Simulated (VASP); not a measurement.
Input of a VASP 6.6.1 run:

Contents of INCAR:

```
  PREC = Accurate
  ENCUT = 520
  EDIFF = 1E-6
  ISMEAR = 0
  SIGMA = 0.1
  LREAL = False
  LASPH = True
  NELM = 80
  ALGO = Normal
  ISIF = 2
  LWAVE = False
  LCHARG = True
  GGA = PE
  LELF = True
  LVHAR = True
  NBANDS = 13
```

KPOINTS

```
Automatic mesh
0
Gamma
  20 20 20
```

Contents of POSCAR:

```
AlCo
1.0
    0.0000000000      2.3940203037      2.3940203037
    2.3940203037      0.0000000000      2.3940203037
    2.3940203037      2.3940203037      0.0000000000
Al Co
1 1
Direct
    0.0000000000      0.0000000000      0.0000000000
    0.5000000000      0.5000000000      0.5000000000
```

Potentials or basis: VASP PAW PBE potentials, release 64 (Al, Co).

The run is started by

```sh
$ cat potpaw_PBE.64/Al/POTCAR potpaw_PBE.64/Co/POTCAR > POTCAR
$ mpirun -np 1 vasp_std > vasp.out
```

(1) Estimate the band gap on the k mesh.

(2) Estimate the pressure.

Results:

(1) zero (bands 6 and 7 overlap by 0.20 eV).

(2) -0.1 GPa.

Caveat: the run has no spin polarisation.

Cost: the PBE single point behind this (2 atoms in its input) took 2.7 min of wall time on one MPI rank of AMD EPYC 7R13. The host was shared with other jobs, which can slow a run.
